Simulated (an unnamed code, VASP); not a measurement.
## One calculation of Ag, two programs

Contents of POSCAR:

```
Ag
1.0
    2.8861989086      0.0000000000      0.0000000000
   -1.4430994543      2.4995215753      0.0000000000
    0.0000000000      0.0000000000     10.0000000000
Ag
4
Direct
    0.3333333333      0.6666666667      0.2500000000
    0.6666666667      0.3333333333      0.7500000000
    0.0000000000      0.0000000000      0.0000000000
    0.0000000000      0.0000000000      0.5000000000
```

File INCAR.step1:

```
SYSTEM = Ag
ALGO = Normal ; EDIFF = 1E-5
ENCUT = 550 ; GGA = PE
GGA_COMPAT = .FALSE. ; ISMEAR = 0
LASPH = .TRUE. ; LCHARG = .FALSE.
LREAL = .FALSE. ; LWAVE = .TRUE.
NBANDS = 30 ; NELM = 120
PREC = Accurate ; SIGMA = 0.1
```

The input INCAR.step2:

```
SYSTEM = Ag
ALGO = Normal ; EDIFF = 1E-6
ENCUT = 550 ; GGA_COMPAT = .FALSE.
ISIF = 2 ; ISMEAR = 0
ISTART = 1 ; LASPH = .TRUE.
LCHARG = .TRUE. ; LELF = .TRUE.
LMIXTAU = .TRUE. ; LREAL = .FALSE.
LVHAR = .TRUE. ; LWAVE = .FALSE.
METAGGA = R2SCAN ; NBANDS = 30
NELM = 120 ; PREC = Accurate
SIGMA = 0.1
```

KPOINTS

```
k-points
0
G
  6 6 2
  0 0 0
```

Input for the unnamed code:

```yaml
crystal:
  lattice:
    - [2.8862, 0.0, 0.0]
    - [-1.4431, 2.4995225204, 0.0]
    - [0.0, 0.0, 10.0]
  atoms:
    - { symbol: Ag, position: [0.3333333333, 0.6666666667, 0.25] }
    - { symbol: Ag, position: [0.6666666667, 0.3333333333, 0.75] }
    - { symbol: Ag, position: [0.0, 0.0, 0.0] }
    - { symbol: Ag, position: [0.0, 0.0, 0.5] }
basis:
  ecutwfc: 500
kpoints:
  mp_grid: { grid: [6, 6, 2] }
hamiltonian:
  xc: r2scan
scf:
  occupations: { method: gaussian, width: 0.1 }
output:
  forces: true
  stress: true
  eigenvalues: true
```

Alike in both runs: task single point; functional r2SCAN; k mesh 6 × 6 × 2; occupations gaussian, width 0.1 eV; no spin polarisation.

```csv
,VASP,unnamed code
version,VASP 6.6.1,unnamed code
potentials or method,"VASP PAW PBE potentials, release 64 (Ag)","scalar-relativistic, plane waves, PAW"
plane-wave cutoff (eV),550,500
valence electrons in the cell,44,76
```

|  | VASP | unnamed code | unnamed code less VASP |
| --- | --- | --- | --- |
| gap on the k mesh at the Fermi level (eV) | none | none | - |
| pressure (GPa) | -2.6 | -2.7 | -0.05 |
| traceless stress, the component that is largest in VASP (GPa) | -6.78 | -6.74 | +0.043 |

VASP's potentials were made for PBE, not for r2SCAN. A gap of «none» marks a metal or a gap that the smearing closes. The functional is the same, so the differences come from potentials, cutoffs and numerics. VASP's potentials hold 44 valence electrons a cell and the unnamed code's 76, so a difference there can come from the potentials and not from the codes.

The k mesh is coarse, so the values compare programs but aren't converged.

Cost of the runs:

- unnamed code: 5 s of wall time on 1 thread of an Intel Xeon at 2.7 GHz, started by `dft run input.yaml --threads 1 --pin off --max-ram 2560MiB --backend cpu --events-out ev --progress --plain --runs-dir out`.

Each run was timed once on a shared host, so it is rough. A run may also have computed things that aren't shown. The unnamed code was a development build. These times show the scale of the cost.
